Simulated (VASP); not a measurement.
# Ni3O2 (R-3m) in VASP: single point with PBE

Aim: the single point of Ni3O2 with PBE.

All numbers are computed with VASP 6.6.1; they aren't measurements. Logs are shortened: lines on timing, memory, paths and dates and some standing lists are left out, and cuts for length are marked.

## (1) The cell of the first run

The structure is trigonal, space group R-3m (No. 166). Conventional cell: a = 5.823 Å, b = 5.823 Å, c = 5.921 Å, α = 90.00°, β = 90.00°, γ = 120.00°. Ni (site symmetry 2/m) has 2 O at 1.79 Å within 2.4 Å. Within 2.4 Å of O (site symmetry 3m) lie 3 Ni at 1.79 Å.

## (2) Single point, PBE

Contents of INCAR:

```
SYSTEM = Ni3O2
PREC = Accurate
ENCUT = 520
EDIFF = 1E-7
ISMEAR = -1
SIGMA = 0.15
LREAL = .FALSE.
LASPH = .TRUE.
NELM = 100
ALGO = Normal
ISIF = 2
LWAVE = .FALSE.
LCHARG = .TRUE.
GGA = PE
LELF = .TRUE.
LVHAR = .TRUE.
NBANDS = 29
```

Contents of KPOINTS:

```
regular mesh
0
G
  12 12 12
  0 0 0
```

Contents of POSCAR:

```
Ni3O2
1.0
    2.9115276608      1.6809712787      1.9737397113
   -2.9115276608      1.6809712787      1.9737397113
    0.0000000000     -3.3619425574      1.9737397113
Ni O
3 2
Direct
    0.5000000000      0.0000007276      0.9999992724
    0.9999992724      0.5000000000      0.0000007276
    0.0000007276      0.9999992724      0.5000000000
    0.2696490992      0.2696490992      0.2696490992
    0.7303509008      0.7303509008      0.7303509008
```

Potentials or basis: VASP PAW PBE potentials, release 64 (Ni, O).

The run is started by

```
$ cat potpaw_PBE.64/Ni/POTCAR potpaw_PBE.64/O/POTCAR > POTCAR
$ mpirun -np 1 vasp_std > vasp.out
```

OUTCAR:

```text
SYSTEM = Ni3O2
   PREC = Accurate
   ENCUT = 520
   EDIFF = 1E-7
   ISMEAR = -1
   LREAL = .FALSE.
   LASPH = .TRUE.
   NELM = 100
   ISIF = 2
   GGA = PE

 ion  position               nearest neighbor table
   1  0.500  0.000  1.000-   5 1.79   4 1.79   2 2.59   3 2.59   2 2.59   3 2.59   3 2.91   3 2.91
                             2 2.91   2 2.91
   2  1.000  0.500  0.000-   4 1.79   5 1.79   1 2.59   3 2.59   1 2.59   3 2.59   3 2.91   3 2.91
                             1 2.91   1 2.91
   3  0.000  1.000  0.500-   4 1.79   5 1.79   1 2.59   2 2.59   2 2.59   1 2.59   2 2.91   1 2.91
                             1 2.91   2 2.91
   4  0.270  0.270  0.270-   3 1.79   2 1.79   1 1.79
   5  0.730  0.730  0.730-   3 1.79   1 1.79   2 1.79

  LATTYP: Found a trigonal (rhomboedric) cell.
 ALAT       =     3.8985005076
 COS(alpha) =    -0.1155181642

  Lattice vectors:

 A1 = (   2.9115276608,   1.6809712787,   1.9737397113)
 A2 = (  -2.9115276608,   1.6809712787,   1.9737397113)
 A3 = (   0.0000000000,  -3.3619425574,   1.9737397113)

Analysis of symmetry for initial positions (statically):
=====================================================================
 Subroutine PRICEL returns:
 Original cell was already a primitive cell.

 Routine SETGRP: Setting up the symmetry group for a
 trigonal (rhombohedral) supercell.

 Subroutine GETGRP returns: Found 12 space group operations
 (whereof 12 operations were pure point group operations)
 out of a pool of 12 trial point group operations.

The static configuration has the point symmetry D_3d.

Analysis of symmetry for dynamics (positions and initial velocities):
=====================================================================
 Subroutine PRICEL returns:
 Original cell was already a primitive cell.

 Routine SETGRP: Setting up the symmetry group for a
 trigonal (rhombohedral) supercell.

 Subroutine GETGRP returns: Found 12 space group operations
 (whereof 12 operations were pure point group operations)
 out of a pool of 12 trial point group operations.

The dynamic configuration has the point symmetry D_3d.

 Subroutine INISYM returns: Found 12 space group operations
 (whereof 12 operations are pure point group operations),
 and found     1 'primitive' translations

----------------------------------------------------------------------------------------

                                     Primitive cell

  volume of cell :      57.9592

  direct lattice vectors                    reciprocal lattice vectors
     2.911527661  1.680971279  1.973739711     0.171731152  0.099149027  0.168884140
    -2.911527661  1.680971279  1.973739711    -0.171731152  0.099149027  0.168884140
     0.000000000 -3.361942557  1.973739711     0.000000000 -0.198298054  0.168884140

  length of vectors
     3.898500508  3.898500508  3.898500508     0.260468752  0.260468752  0.260468752

  position of ions in fractional coordinates (direct lattice)
     0.500000000  0.000000728  0.999999272
     0.999999272  0.500000000  0.000000728
     0.000000728  0.999999272  0.500000000
     0.269649099  0.269649099  0.269649099
     0.730350901  0.730350901  0.730350901

  ion indices of the primitive-cell ions
   primitive index   ion index
                 1           1
                 2           2
                 3           3
                 4           4
                 5           5

----------------------------------------------------------------------------------------

 KPOINTS: regular mesh

Automatic generation of k-mesh.
 Grid dimensions read from file:
 generate k-points for:   12   12   12

 Generating k-lattice:

  Cartesian coordinates                     Fractional coordinates (reciprocal lattice)
     0.014310929  0.008262419  0.014073678     0.083333333  0.000000000  0.000000000
    -0.014310929  0.008262419  0.014073678     0.000000000  0.083333333  0.000000000
     0.000000000 -0.016524838  0.014073678     0.000000000  0.000000000  0.083333333

  Length of vectors
     0.021705729  0.021705729  0.021705729

  Shift w.r.t. Gamma in fractional coordinates (k-lattice)
     0.000000000  0.000000000  0.000000000

 Subroutine IBZKPT returns following result:
 ===========================================

 Found    189 irreducible k-points:

 Following reciprocal coordinates:
            Coordinates               Weight
  0.000000  0.000000  0.000000      1.000000
  0.083333 -0.000000  0.000000      6.000000
  0.166667 -0.000000  0.000000      6.000000
  0.250000 -0.000000  0.000000      6.000000
  0.333333 -0.000000  0.000000      6.000000
  0.416667 -0.000000 -0.000000      6.000000
[... 16 lines left out ...]
  0.500000  0.166667 -0.000000     12.000000
 -0.416667  0.166667  0.000000     12.000000
 [... further k-points ...]
   k-points           NKPTS =    189   k-points in BZ     NKDIM =    189   number of bands    NBANDS=     29
   number of dos      NEDOS =    301   number of ions     NIONS =      5
   total plane-waves  NPLWV =  27000
   dimension x,y,z NGX =    30 NGY =   30 NGZ =   30
   dimension x,y,z NGXF=    60 NGYF=   60 NGZF=   60
   ions per type =               3   2
   NGX,Y,Z   is equivalent  to a cutoff of  12.79, 12.79, 12.79 a.u.
   NGXF,Y,Z  is equivalent  to a cutoff of  25.59, 25.59, 25.59 a.u.
 SYSTEM =  Ni3O2
   PREC   = accura    normal or accurate (medium, high low for compatibility)
   ISTART =      0    job   : 0-new  1-cont  2-samecut
   ICHARG =      2    charge: 1-file 2-atom 10-const
   ISPIN  =      1    spin polarized calculation?
   LNONCOLLINEAR =      F non collinear calculations
   LSORBIT =      F    spin-orbit coupling
   LASPH  =      T    aspherical Exc in radial PAW
   ENCUT  =  520.0 eV  38.22 Ry    6.18 a.u.   7.25  7.25  7.25*2*pi/ulx,y,z
   NELM   =    100;   NELMIN=  2; NELMDL= -5     # of ELM steps
   EDIFF  = 0.1E-06   stopping-criterion for ELM
   LREAL  =      F    real-space projection
   EDIFFG = 0.1E-05   stopping-criterion for IOM
   NSW    =      0    number of steps for IOM
   IBRION =     -1    ionic relax: 0-MD 1-quasi-New 2-CG
   NFREE  =      0    steps in history (QN), initial steepest desc. (CG)
   ISIF   =      2    stress and relaxation
   ISYM   =      2    0-nonsym 1-usesym 2-fastsym
   POTIM  = 0.5000    time-step for ionic-motion
   TEBEG  =    0.0;   TEEND  =   0.0 temperature during run
   PSTRESS=    0.0 pullay stress
   NELECT =      42.0000    total number of electrons
   NUPDOWN=      -1.0000    fix difference up-down
   EMIN   =  10.00;   EMAX   =-10.00  energy-range for DOS
   EFERMI =   0.00;   METHOD = LEGACY
   ISMEAR =    -1;   SIGMA  =   0.15  broadening in eV -4-tet -1-fermi 0-gaus
   EFERMI_NEDOS =   21; number of points for ismear=-14 and -15
   IALGO  =     38    algorithm
   IMIX   =      4    mixing-type and parameters
     AMIX     =   0.40;   BMIX     =  1.00
     AMIX_MAG =   1.60;   BMIX_MAG =  1.00
  volume/ion in A,a.u.               =      11.59        78.23
  Fermi-wavevector in a.u.,A,eV,Ry     =   1.470451  2.778749 29.418862  2.162225
  Thomas-Fermi vector in A             =   2.585706
   LORBIT       =      0    0 simple, 1 ext, 2 COOP (PROOUT), +10 PAW based schemes
   GGA     = PE    functional components
   LHFCALC =     F    Hartree Fock is set to
   AEXX    =    0.0000 exact exchange contribution
   IVDW    =     0    specifies the selected vdW correction
   LEPSILON=     F    determine dielectric tensor
   LRPA    =     F    only Hartree local field effects (RPA)
 non-spin polarized calculation
  energy-cutoff  :      520.00
  volume of cell :       57.96
 maximum number of plane-waves:      1577
 NGX is ok and might be reduce to    30
   NGX = 15   NGY = 15   NGZ = 15

 number of electron      42.0000077 magnetization

 Free energy of the ion-electron system (eV)
  ---------------------------------------------------
  ext. energy  EPLUGINS =         0.00000000
  ---------------------------------------------------
  free energy    TOTEN  =       -28.71835729 eV

  energy without entropy =      -28.34102884  energy(sigma->0) =      -28.52969306

 E-fermi :   5.4328     XC(G=0): -11.4258

 val. band max:        5.4324192751   @ k =   0.1667   0.1667   0.1667
 cond. band min:       5.4362566713   @ k =   0.3333   0.3333   0.0000
 fundamental gap:      0.0038373962
 Fermi energy:         5.4328050031

 k-point     1 :       0.0000    0.0000    0.0000
  band No.  band energies     occupation
      1     -14.3747      2.00000
      2     -13.1963      2.00000
      3      -1.4100      2.00000
      4      -1.4100      2.00000
      5      -0.8079      2.00000
      6       1.0348      2.00000
[... 21 lines left out ...]
     28      16.9272      0.00000
     29      16.9272      0.00000

 k-point     2 :       0.0833   -0.0000    0.0000
  band No.  band energies     occupation
      1     -14.3548      2.00000
      2     -13.2157      2.00000
      3      -1.3868      2.00000
      4      -1.3864      2.00000
      5      -0.7702      2.00000
      6       0.9572      2.00000
[... 21 lines left out ...]
     28      16.8016      0.00000
     29      16.8816      0.00000

 k-point     3 :       0.1667   -0.0000    0.0000
  band No.  band energies     occupation
      1     -14.2965      2.00000
      2     -13.2727      2.00000
      3      -1.3198      2.00000
      4      -1.3158      2.00000
      5      -0.6598      2.00000
      6       0.7304      2.00000
[... 21 lines left out ...]
     28      16.5903      0.00000
     29      16.7382      0.00000

 k-point     4 :       0.2500   -0.0000    0.0000
  band No.  band energies     occupation
      1     -14.2042      2.00000
      2     -13.3635      2.00000
      3      -1.2180      2.00000
      4      -1.1994      2.00000
      5      -0.4853      2.00000
      6       0.4207      2.00000
[... 21 lines left out ...]
     28      16.5126      0.00000
     29      16.5761      0.00000

 k-point     5 :       0.3333   -0.0000    0.0000
  band No.  band energies     occupation
      1     -14.0851      2.00000
      2     -13.4809      2.00000
      3      -1.0990      2.00000
      4      -1.0393      2.00000
      5      -0.2689      2.00000
      6       0.1013      2.00000
[... 21 lines left out ...]
     28      16.2411      0.00000
     29      16.8875      0.00000
[... 510 lines left out ...]
     28      15.5890      0.00000
     29      16.3472      0.00000

 k-point    22 :       0.4167    0.1667    0.0000
  band No.  band energies     occupation
      1     -13.9175      2.00000
      2     -13.6257      2.00000
      3      -1.3813      2.00000
      4      -0.9323      2.00000
      5      -0.0930      2.00000
      6       0.3552      2.00000
[... 21 lines left out ...]
     28      15.5008      0.00000
     29      16.6188      0.00000

 k-point    23 :       0.5000    0.1667   -0.0000
  band No.  band energies     occupation
      1     -13.8363      2.00000
      2     -13.7057      2.00000
      3      -1.2356      2.00000
      4      -0.8578      2.00000
      5      -0.2115      2.00000
      6       0.1436      2.00000
[... 21 lines left out ...]
     28      15.4112      0.00000
     29      16.7925      0.00000

 k-point    24 :      -0.4167    0.1667    0.0000
  band No.  band energies     occupation
      1     -13.9206      2.00000
      2     -13.6238      2.00000
      3      -1.1039      2.00000
      4      -0.8037      2.00000
      5      -0.3078      2.00000
      6      -0.1229      2.00000
[... 21 lines left out ...]
     28      15.2820      0.00000
     29      16.7105      0.00000

 [... further k-points ...]
[... 5 lines left out ...]
  --------------------------------------------------------------------------------------
  -------------------------------------------------------------------------------------
  Total        0.2688267      0.2688267      0.0235297      0.0000000      0.0000000      0.0000000
  in kB        7.4312297      7.4312297      0.6504355      0.0000000      0.0000000      0.0000000
  external PRESSURE =       5.1709650 kB  Pullay stress =       0.0000000 kB

 VOLUME and BASIS-vectors are now :
 -----------------------------------------------------------------------------
  energy-cutoff  :      520.00
  volume of cell :       57.96
      direct lattice vectors                 reciprocal lattice vectors
     2.911527661  1.680971279  1.973739711     0.171731152  0.099149027  0.168884140
    -2.911527661  1.680971279  1.973739711    -0.171731152  0.099149027  0.168884140
     0.000000000 -3.361942557  1.973739711     0.000000000 -0.198298054  0.168884140

 POSITION                                       TOTAL-FORCE (eV/Angst)
 -----------------------------------------------------------------------------------
      1.45576     -2.52145      2.96061        -0.000000      0.000000      0.000000
      1.45576      2.52145      2.96061         0.000000      0.000000      0.000000
     -2.91152      0.00000      2.96061        -0.000000      0.000000     -0.000000
      0.00000      0.00000      1.59665        -0.000000     -0.000000      0.044461
      0.00000      0.00000      4.32457        -0.000000      0.000000     -0.044461
 -----------------------------------------------------------------------------------
    total drift:                               -0.000000      0.000000     -0.000000

  FREE ENERGIE OF THE ION-ELECTRON SYSTEM (eV)
  ---------------------------------------------------
  free  energy   TOTEN  =       -28.7183572887 eV

  energy  without entropy=      -28.3410288398  energy(sigma->0) =      -28.52969306
```

Wall time 5 min (1 thread of Intel Xeon Platinum 8259CL at 2.50GHz (Skylake/Cascade Lake), shared host); peak memory 0.36 GiB.

Results:

| Property | Result |
| --- | --- |
| Free energy | -28.7184 eV |
| Pressure | 0.5 GPa |
| Largest force | 0.044 eV/Å |
| Band gap on the k mesh | zero (bands 21 and 22 overlap by 0.84 eV) |

Forces on the atoms (eV/Å):
```
Ni   0.000  0.000  0.000
Ni   0.000  0.000  0.000
Ni   0.000  0.000  0.000
O    0.000  0.000  0.044
O    0.000  0.000 -0.044
```

Stress tensor (GPa, compression positive):
```
0.74 0.00 0.00
0.00 0.74 0.00
0.00 0.00 0.07
```

Caveat: the run has no spin polarisation. Spin polarisation is off, so any magnetic state and its effect on volume and gap are missing.
